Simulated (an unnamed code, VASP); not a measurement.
# One calculation of ZnIF, two programs

```xyz
3
Lattice="3.7164 0.0000 0.0000 -1.8582 3.2185 0.0000 0.0000 0.0000 28.8619" Properties=species:S:1:pos:R:3 pbc="T T T"
Zn    0.0000    0.0000    9.2920
F     0.0000    2.1457   10.0930
I     1.8582    1.0728    7.6150
```

Alike in both runs: task single point; functional PBE; k mesh 12 × 12 × 1; no spin polarisation.

```csv
,VASP,unnamed code
version,VASP 6.6.1,unnamed code
potentials or method,"VASP PAW PBE potentials, release 64 (Zn, F, I)","plane waves, PAW"
plane-wave cutoff (eV),520,420
occupations,"gaussian, width 0.01 eV",fixed
valence electrons in the cell,26,36
```

|  | VASP | unnamed code | unnamed code less VASP |
| --- | --- | --- | --- |
| gap on the k mesh at the Fermi level (eV) | 1.34 | 1.36 | +0.022 |
| rms of the force components (eV/Å) | 0.092 | 0.086 | -0.0062 |

Atom by atom the forces differ by 0.007 eV/Å (rms over components). VASP's potentials hold 26 valence electrons a cell and the unnamed code's 36, so a difference there can come from the potentials and not from the codes.

Spin-orbit coupling is off throughout.

Run times:

- unnamed code: 9.5 s of wall time on 2 threads of an Arm Neoverse V2, started by `dft run input.yaml --threads 2 --pin off --max-ram 2764MiB --backend cpu --events-out ev --progress --plain --runs-dir out`.

Each time is that of a single run on a shared host, so it is rough. A time includes anything else that the run computed. The unnamed code was a development build.
